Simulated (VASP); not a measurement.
The system is CuB3.

```
Cu B
1.0
     4.05644    0.00000    0.00000
     0.00000    4.05644    0.00000
     0.00000    0.00000    4.05644
Cu B
2 6
Direct
  0.00000 0.00000 0.00000
  0.50000 0.50000 0.50000
  0.00000 0.50000 0.25000
  0.00000 0.50000 0.75000
  0.25000 0.00000 0.50000
  0.75000 0.00000 0.50000
  0.50000 0.75000 0.00000
  0.50000 0.25000 0.00000
```

| Item | Value |
| --- | --- |
| Program | VASP 6.6.1 |
| Task | relaxation of cell and atoms |
| Functional | PBE |
| Potentials or basis | VASP PAW PBE potentials, release 64 (Cu, B) |
| Cutoff | 600 eV |
| k mesh | 4 × 4 × 4 |
| Occupations | gaussian, width 0.1 eV |
| Spin | no spin polarisation |

At the start: pressure -12.2 GPa; volume 8.34 Å³/atom.

Question: Where does the relaxation end?

Answer: Over 3 steps the energy falls by 20.8 meV/atom and the volume is 7.83 Å³/atom (-6.2 %); space group Pm-3n (No. 223, to 0.1 Å) before and after.

The path:
```
step  energy change (eV)  largest force (eV/Å)  pressure (GPa)  volume (Å³)
   1              0.0000                0.0000          -12.21        66.75
   2             -0.1292                0.0000            6.77        60.79
   3             -0.1668                0.0000            0.01        62.61
```

Final structure:
```
CELL_PARAMETERS angstrom
3.97074 0.00000 0.00000
0.00000 3.97074 0.00000
0.00000 0.00000 3.97074
ATOMIC_POSITIONS crystal
Cu 0.00000 0.00000 0.00000
Cu 0.50000 0.50000 0.50000
B 0.00000 0.50000 0.25000
B 0.00000 0.50000 0.75000
B 0.25000 0.00000 0.50000
B 0.75000 0.00000 0.50000
B 0.50000 0.75000 0.00000
B 0.50000 0.25000 0.00000
```

Caveat: the k points lie up to 0.40 Å⁻¹ apart in the final cell, too coarse for converged energies and pressures of a metal.

The PBE cell relaxation behind this (8 atoms in its input) took 50 s on one MPI rank of Intel Xeon (Emerald Rapids). Launch command: `mpirun -np 1 vasp_std > vasp.out`. The host was shared with other jobs, which can slow a run.
